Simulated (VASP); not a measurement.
# Al (an interface model): single point with PBE

The system is Al (an interface model).

```
CELL_PARAMETERS angstrom
2.85728 0.00000 0.00000
0.00000 6.99888 0.00000
0.00000 0.00000 10.38040
ATOMIC_POSITIONS crystal
Al 0.00000 0.00000 0.00000
Al 0.50000 0.66667 0.13081
Al 0.00000 0.33333 0.21027
Al 0.50000 0.00000 0.28973
Al 0.00000 0.66667 0.36919
Al 0.50000 0.33333 0.44865
Al 0.00000 0.00000 0.57946
Al 0.00000 0.66667 0.71027
Al 0.50000 0.00000 0.78973
Al 0.00000 0.33333 0.86919
```

| Property | Result |
| --- | --- |
| Program | VASP 6.6.1 |
| Task | single point |
| Functional | PBE |
| Potentials or basis | VASP PAW PBE potentials, release 64 (Al) |
| Cutoff | 400 eV |
| k mesh | 12 × 6 × 6 |
| Occupations | methfessel-paxton, width 0.1 eV |
| Spin | no spin polarisation |
| Dipole correction | no |
| Further INCAR settings | ALGO = Normal; EDIFF = 1e-06; NBANDS = 26 |

* Pressure: -3.4 GPa
* Largest force: 1.722 eV/Å
* Band gap on the k mesh: zero (bands 15 and 16 overlap by 2.56 eV)

Forces in eV/Å, atoms in the order of the input:
```
Al   0.000 -0.479  1.654
Al   0.000  0.123 -0.498
Al   0.000 -0.192 -0.647
Al   0.000  0.000  0.000
Al   0.000  0.192  0.647
Al   0.000 -0.123  0.498
Al   0.000  0.479 -1.654
Al   0.000 -0.572  0.068
Al   0.000  0.000  0.000
Al   0.000  0.572 -0.068
```

Stress tensor (GPa, compression positive):
```
-2.89  0.00  0.00
 0.00 -5.06 -0.71
 0.00 -0.71 -2.24
```

Levels at points of the mesh, in eV from the Fermi level:
```csv
k point,band 12,band 13,band 14,band 15,band 16,band 17,band 18,band 19
"(0.00, 0.00, 0.00)",-1.50,-1.09,-1.04,-0.95,1.74,1.76,2.11,2.22
"(0.50, 0.00, 0.00)",-1.65,-1.41,-1.10,-0.90,-0.84,-0.52,-0.19,-0.08
"(0.00, 0.50, 0.00)",-2.71,-2.08,-1.43,-0.57,-0.49,1.54,2.03,2.19
"(0.50, 0.50, 0.00)",-2.08,-0.13,0.00,0.06,0.09,0.62,0.66,0.79
"(0.00, 0.00, 0.50)",-2.88,-1.00,-0.99,0.93,1.03,1.66,1.78,1.83
"(0.50, 0.00, 0.50)",-2.03,-1.65,-1.33,-1.20,-1.20,0.28,0.59,0.65
"(0.00, 0.50, 0.50)",-2.33,-1.29,-0.94,-0.54,0.23,0.40,0.52,1.11
"(0.50, 0.50, 0.50)",-1.69,-1.64,-1.22,-0.56,0.05,0.87,0.95,1.04
```

Wall time 7.3 min on 1 thread of Oxide Virtual Turin-like Processor, on a shared host, peak memory 0.44 GiB.
